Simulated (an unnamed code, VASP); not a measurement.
Re in VASP and in the unnamed code

File INCAR:

```
PREC = Accurate ; ENCUT = 520
EDIFF = 1E-7 ; ISMEAR = 0
SIGMA = 0.1 ; LREAL = False
LASPH = True ; NELM = 100
ALGO = Normal ; ISIF = 2
LWAVE = False ; LCHARG = False
GGA = PS ; NBANDS = 18
```

The input KPOINTS:

```
regular mesh
0
Gamma
  18 18 18
```

The input POSCAR:

```
Re
1.0
    1.4242645123      0.8222994996      6.4919560290
   -1.4242645123      0.8222994996      6.4919560290
    0.0000000000     -1.6445989992      6.4919560290
Re
3
Direct
    0.0000000000      0.0000000000      0.0000000000
    0.2203455227      0.2203455227      0.2203455227
    0.7796544773      0.7796544773      0.7796544773
```

Input for the unnamed code:

```yaml
crystal:
  lattice:
    - [1.4242645123, 0.8222994996, 6.491956029]
    - [-1.4242645123, 0.8222994996, 6.491956029]
    - [0.0, -1.6445989992, 6.491956029]
  atoms:
    - { symbol: Re, position: [0.0, 0.0, 0.0] }
    - { symbol: Re, position: [0.2203455227, 0.2203455227, 0.2203455227] }
    - { symbol: Re, position: [0.7796544773, 0.7796544773, 0.7796544773] }
basis:
  ecutwfc: 420
kpoints:
  mp_grid: { grid: [18, 18, 18] }
hamiltonian:
  xc: pbesol
scf:
  occupations: { method: gaussian, width: 0.1 }
output:
  forces: true
  stress: true
  eigenvalues: true
```

Alike in both runs: task single point; functional PBEsol; k mesh 18 × 18 × 18; occupations gaussian, width 0.1 eV; no spin polarisation.

|  | VASP | unnamed code |
| --- | --- | --- |
| version | VASP 6.6.1 | unnamed code |
| potentials or method | VASP PAW PBE potentials, release 64 (Re) | scalar-relativistic, plane waves, PAW |
| plane-wave cutoff (eV) | 520 | 420 |
| valence electrons in the cell | 21 | 45 |

VASP gave:

```
gap on the k mesh at the Fermi level (eV)                     : none
pressure (GPa)                                                : -14.0
traceless stress, the component that is largest in VASP (GPa) : 15.15
rms of the force components (eV/Å)                            : 0.410
```

What did the unnamed code give for the same quantities?

gap on the k mesh at the Fermi level (eV): none; pressure (GPa): -13.7; traceless stress, the component that is largest in VASP (GPa): 15.35; rms of the force components (eV/Å): 0.419.

VASP's potentials were made for PBE, not for PBEsol. Atom by atom the forces differ by 0.009 eV/Å (rms over components). A gap of «none» marks a metal or a gap that the smearing closes. VASP's potentials hold 21 valence electrons a cell and the unnamed code's 45, so a difference there can come from the potentials and not from the codes.

Spin-orbit coupling is off throughout.

Run times:

- unnamed code: 67 s of wall time on 1 thread (processor not recorded), started by `dft run input.yaml --threads 1 --pin off --max-ram 1331MiB --backend cpu --events-out ev --progress --plain --runs-dir out`.

Each run was timed once on a host shared with other jobs, which can slow it. A run may also have computed things that aren't shown. The unnamed code was a development build. These times show the scale of the cost.
